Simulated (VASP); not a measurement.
Runs of VASP 6.6.1 on AlNi3. The structure is that of space group R-3m (No. 166), or close to it. The cells are those of the table. 

| cell | further INCAR settings | gap on the mesh (eV) | pressure (GPa) | largest force (eV/Å) |
| --- | --- | --- | --- | --- |
| a = 4.173 Å, angles 53.7°, 4 atoms | ALGO = Fast; EDIFF = 1e-07; NBANDS = 24 | none | (a) | 0.10 |
| a = 4.059 Å, angles 56.8°, 4 atoms | ALGO = Fast; EDIFF = 1e-07; NBANDS = 24 | none | 1.3 | 0.07 |
| a = 3.788 Å, angles 66.5°, 4 atoms | ALGO = Fast; EDIFF = 1e-07; NBANDS = 24 | none | 5.9 | 0.24 |
| a = 3.867 Å, angles 63.2°, 4 atoms | ALGO = Fast; EDIFF = 1e-06; NBANDS = 24 | none | 1.5 | 0.10 |

Alike in all rows: task single point; level PBEsol; potentials or basis VASP PAW PBE potentials, release 64 (Al, Ni); no spin polarisation; k mesh 14 × 14 × 14; cutoff (eV) 520; smearing gaussian 0.15 eV.

Q: Estimate the missing entries.

A: (a) 4.3.

Caveats: the PAW data sets were made with another functional, which shifts forces and pressure a little; the cell stands under pressure (at least some runs).

A gap of «none» marks levels without a gap at the run's occupations.

Time and hardware: 4 timed runs behind this (PBEsol single point; inputs of 4 atoms) took 5.3 to 8.7 min of wall time each, on one MPI rank of AMD EPYC 9755. Launch command: `mpirun -np 1 vasp_std > vasp.out`. The hosts were shared with other jobs, which can slow a run.
